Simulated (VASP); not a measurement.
# TiO2 (I4/mmm) in VASP: single point with HSE06

Aim: the single point of TiO2 with HSE06.

Everything below comes from runs of VASP 6.6.1. Logs are shortened: lines on timing, memory, paths and dates and some standing lists are left out, and cuts for length are marked.

## (1) The cell of the first run

The structure is tetragonal, space group I4/mmm (No. 139). Conventional cell: a = 3.390 Å, b = 3.390 Å, c = 4.810 Å, α = 90.00°, β = 90.00°, γ = 90.00°. Ti (site symmetry 4/mmm) has 8 O at 2.08 Å within 2.8 Å. O (site symmetry -4m2) has 4 Ti at 2.08 Å and 6 O at 2.40 to 2.41 Å within 2.8 Å.

## (2) Single point, HSE06 (uniaxial x strain +0.3%)

The input, POSCAR:

```
TiO2
1.0
    0.0000000000      2.3968272579      2.3968272579
    2.4052161533      0.0000000000      2.3968272579
    2.4052161533      2.3968272579      0.0000000000
Ti O
1 2
Direct
    0.0000000000      0.0000000000      0.0000000000
    0.2500000000      0.2500000000      0.2500000000
    0.7500000000      0.7500000000      0.7500000000
```

The input, INCAR.step1:

```
PREC = Accurate
ENCUT = 520
EDIFF = 1E-5
ISMEAR = 0
SIGMA = 0.01
LREAL = F
LASPH = T
NELM = 60
ALGO = Normal
ISIF = 2
LWAVE = T
LCHARG = F
NBANDS = 19
GGA = PE
KPAR = 4
```

The input, INCAR.step2:

```
PREC = Accurate
ENCUT = 520
EDIFF = 1E-6
ISMEAR = 0
SIGMA = 0.01
LREAL = F
LASPH = T
NELM = 60
ALGO = Normal
ISIF = 2
LWAVE = F
LCHARG = F
GGA = PE
LHFCALC = T
HFSCREEN = 0.2079
PRECFOCK = Normal
NBANDS = 19
ISTART = 1
KPAR = 4
```

The input, KPOINTS:

```
Automatic mesh
0
Gamma
  6 6 6
```

Potentials or basis: VASP PAW PBE potentials, release 64 (Ti_sv, O).

Started as:

```bash
> cat potpaw_PBE.64/Ti_sv/POTCAR potpaw_PBE.64/O/POTCAR > POTCAR
> cp INCAR.step1 INCAR
> mpirun -np 4 vasp_std > vasp.out
> cp INCAR.step2 INCAR
> mpirun -np 4 vasp_std > vasp.out
```

OUTCAR:

```text
PREC = Accurate
   ENCUT = 520
   EDIFF = 1E-6
   ISMEAR = 0
   LREAL = F
   LASPH = T
   NELM = 60
   ISIF = 2
   GGA = PE
   LHFCALC = T
   HFSCREEN = 0.2079
   PRECFOCK = Normal
   ISTART = 1

 ion  position               nearest neighbor table
   1  0.000  0.000  0.000-   3 2.08   3 2.08   3 2.08   2 2.08   3 2.08   2 2.08   2 2.08   2 2.08

   2  0.250  0.250  0.250-   1 2.08   1 2.08   1 2.08   1 2.08
   3  0.750  0.750  0.750-   1 2.08   1 2.08   1 2.08   1 2.08

  LATTYP: Found a body centered tetragonal cell.
 ALAT       =     3.3896256148
 C/A-ratio  =     1.4191633098

  Lattice vectors:

 A1 = (   2.4052161533,   0.0000000000,   2.3968272579)
 A2 = (   2.4052161533,   0.0000000000,  -2.3968272579)
 A3 = (  -2.4052161533,   2.3968272579,   0.0000000000)

Analysis of symmetry for initial positions (statically):
=====================================================================
 Subroutine PRICEL returns:
 Original cell was already a primitive cell.

 Routine SETGRP: Setting up the symmetry group for a
 body centered tetragonal supercell.

 Subroutine GETGRP returns: Found 16 space group operations
 (whereof 16 operations were pure point group operations)
 out of a pool of 16 trial point group operations.

The static configuration has the point symmetry D_4h.

Analysis of symmetry for dynamics (positions and initial velocities):
=====================================================================
 Subroutine PRICEL returns:
 Original cell was already a primitive cell.

 Routine SETGRP: Setting up the symmetry group for a
 body centered tetragonal supercell.

 Subroutine GETGRP returns: Found 16 space group operations
 (whereof 16 operations were pure point group operations)
 out of a pool of 16 trial point group operations.

The dynamic configuration has the point symmetry D_4h.

 Subroutine INISYM returns: Found 16 space group operations
 (whereof 16 operations are pure point group operations),
 and found     1 'primitive' translations

----------------------------------------------------------------------------------------

                                     Primitive cell

  volume of cell :      27.6349

  direct lattice vectors                    reciprocal lattice vectors
[... 94 lines left out ...]
   NFREE  =      0    steps in history (QN), initial steepest desc. (CG)
   ISIF   =      2    stress and relaxation
   ISYM   =      3    0-nonsym 1-usesym 2-fastsym
   POTIM  = 0.5000    time-step for ionic-motion
   TEBEG  =    0.0;   TEEND  =   0.0 temperature during run
   PSTRESS=    0.0 pullay stress
   NELECT =      24.0000    total number of electrons
   NUPDOWN=      -1.0000    fix difference up-down
   EMIN   =  10.00;   EMAX   =-10.00  energy-range for DOS
   EFERMI =   0.00;   METHOD = LEGACY
   ISMEAR =     0;   SIGMA  =   0.01  broadening in eV -4-tet -1-fermi 0-gaus
   EFERMI_NEDOS =   21; number of points for ismear=-14 and -15
   IALGO  =     38    algorithm
   IMIX   =      1    mixing-type and parameters
     AMIX     =   0.40;   BMIX     =  1.00
     AMIX_MAG =   1.60;   BMIX_MAG =  1.00
  volume/ion in A,a.u.               =       9.21        62.16
  Fermi-wavevector in a.u.,A,eV,Ry     =   1.561922  2.951605 33.192784  2.439601
  Thomas-Fermi vector in A             =   2.664916
   LORBIT       =      0    0 simple, 1 ext, 2 COOP (PROOUT), +10 PAW based schemes
   GGA     = PE    functional components
   LHFCALC =     T    Hartree Fock is set to
   PRECFOCK=normal    Normal, Fast or Accurate (Low or Medium for compatibility)
   ENCUT4O =  -1.0   cutoff for four orbital integrals eV
   NKREDX  =     1    reduce k-point grid by
   NKREDY  =     1    reduce k-point grid by
   NKREDZ  =     1    reduce k-point grid by
   AEXX    =    0.2500 exact exchange contribution
   HFSCREEN=    0.2079 screening length (either q_TF or 0.3 A-1)
   HFSCREENC=   0.2079 screening length for correlation (either q_TF or 0.3 A-1)
   ENCUTFOCK=  -1.0 apply spherical cutoff to Coloumb kernel
   IVDW    =     0    specifies the selected vdW correction
   LEPSILON=     F    determine dielectric tensor
   LRPA    =     F    only Hartree local field effects (RPA)
 non-spin polarized calculation
 Gauss-broadening in eV      SIGMA  =   0.01
  energy-cutoff  :      520.00
  volume of cell :       27.63
 maximum number of plane-waves:       754
 NGX is ok and might be reduce to    28

 number of electron      23.9999996 magnetization

 Free energy of the ion-electron system (eV)
  ---------------------------------------------------
  ext. energy  EPLUGINS =         0.00000000
  ---------------------------------------------------
  free energy    TOTEN  =       -32.26093902 eV

  energy without entropy =      -32.26093902  energy(sigma->0) =      -32.26093902

 E-fermi :   6.8338     XC(G=0): -10.0070

 val. band max:        6.5860983983   @ k =   0.5000   0.5000   0.0000
 cond. band min:       9.1566295604   @ k =   0.0000   0.0000   0.0000
 fundamental gap:      2.5705311621
 Fermi energy:         6.8338203445

 k-point     1 :       0.0000    0.0000    0.0000
  band No.  band energies     occupation
      1     -55.7082      2.00000
      2     -30.1097      2.00000
      3     -30.1097      2.00000
      4     -30.1086      2.00000
      5     -15.0709      2.00000
      6     -10.9816      2.00000
[... 505 lines left out ...]
      6     -12.7596      2.00000
[... 11 lines left out ...]
     18      19.4723      0.00000
     19      23.7907      0.00000

 [... further k-points ...]

------------------------ aborting loop because EDIFF is reached ----------------------------------------

  FORCE on cell =-STRESS in cart. coord.  units (eV):
  Direction    XX          YY          ZZ          XY          YZ          ZX
  --------------------------------------------------------------------------------------
  -------------------------------------------------------------------------------------
  Total       -0.9158437     -0.5562865     -0.5562865     -0.0000000      0.0000000      0.0000000
  in kB      -53.0975351    -32.2516168    -32.2516168     -0.0000000      0.0000000      0.0000000
  external PRESSURE =     -39.2002562 kB  Pullay stress =       0.0000000 kB

 VOLUME and BASIS-vectors are now :
 -----------------------------------------------------------------------------
  energy-cutoff  :      520.00
  volume of cell :       27.63
      direct lattice vectors                 reciprocal lattice vectors
     0.000000000  2.396827258  2.396827258    -0.207881524  0.208609110  0.208609110
     2.405216153  0.000000000  2.396827258     0.207881524 -0.208609110  0.208609110
     2.405216153  2.396827258  0.000000000     0.207881524  0.208609110 -0.208609110

 POSITION                                       TOTAL-FORCE (eV/Angst)
 -----------------------------------------------------------------------------------
      0.00000      0.00000      0.00000         0.000000      0.000000      0.000000
      1.20261      1.19841      1.19841        -0.000000      0.000000     -0.000000
      3.60782      3.59524      3.59524         0.000000     -0.000000      0.000000
 -----------------------------------------------------------------------------------
    total drift:                               -0.000000     -0.000000      0.000000

  FREE ENERGIE OF THE ION-ELECTRON SYSTEM (eV)
  ---------------------------------------------------
  free  energy   TOTEN  =       -32.2609390241 eV

  energy  without entropy=      -32.2609390241  energy(sigma->0) =      -32.26093902
```

OUTCAR.step1:

```text
PREC = Accurate
   ENCUT = 520
   EDIFF = 1E-5
   ISMEAR = 0
   LREAL = F
[... 756 lines left out ...]
      0.00000      0.00000      0.00000        -0.000000      0.000000      0.000000
      1.20261      1.19841      1.19841        -0.000000      0.000000      0.000000
      3.60782      3.59524      3.59524         0.000000     -0.000000     -0.000000
 -----------------------------------------------------------------------------------
    total drift:                                0.000000      0.000000      0.000000

  FREE ENERGIE OF THE ION-ELECTRON SYSTEM (eV)
  ---------------------------------------------------
  free  energy   TOTEN  =       -26.0205597463 eV

  energy  without entropy=      -26.0205597463  energy(sigma->0) =      -26.02055975
```

Run time: 33 min. Hardware: 4 MPI ranks of Oxide Virtual Turin-like, shared host; peak memory 0.24 GiB.

Results:

```
Free energy            : -32.2609 eV
Pressure               : -3.9 GPa
Band gap on the k mesh : 2.57 eV (least direct gap 3.30 eV)
```

Caveat: the cell differs from its parent crystal (uniaxial x strain +0.3%); the cell stands under tension; the structure was generated, so it needn't be the stable form of TiO2; the PAW data sets were made with another functional, which shifts forces and pressure a little. A k mesh can miss the band edges.
